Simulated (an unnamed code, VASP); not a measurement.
## One calculation of Al, two programs

```
Al
1.0
     0.00000    2.18116    2.18116
     2.18116    0.00000    2.18116
     2.18116    2.18116    0.00000
Al
1
Direct
  0.00000 0.00000 0.00000
```

Change from the starting cell: volume scaled by 1.25.

Alike in both runs: task relaxation of cell and atoms; functional LDA; k mesh 8 × 8 × 8; occupations fermi-dirac, width 0.025 eV; non-collinear spin, spin-orbit coupling.

|  | VASP | unnamed code |
| --- | --- | --- |
| version | VASP 6.6.1 | unnamed code |
| potentials or method | VASP PAW LDA potentials, release 64 (Al), cutoff 600 eV | all-electron LAPW, relativistic spinors |

The unnamed code gave:

```
net moment per atom (μB)                                     : 0.00
relaxed volume (Å³/atom)                                     : 15.84
relaxed cell length with the largest relative difference (Å) : 2.819
```

Problem. Estimate VASP's values.

Solution. net moment per atom (μB): 0.00; relaxed volume (Å³/atom): 15.86; relaxed cell length with the largest relative difference (Å): 2.820.

LDA's correlation is that of Perdew and Zunger in VASP and of Perdew and Wang (1992) in the unnamed code. The unnamed code ran all-electron here, and VASP with PAW potentials.

Noted on VASP's run: the volume moved by over 15 %.

Cost of the runs:

- unnamed code: 22 s of wall time on 1 thread of an Arm Neoverse V1, started by `dft run input.yaml --threads 1 --pin off --max-ram 2560MiB --backend cpu --events-out ev --progress --plain --runs-dir out`.

Each run was timed once on a host shared with other jobs, which can slow it. The unnamed code's time covers its whole relaxation, of 6 steps. The unnamed code was a development build.
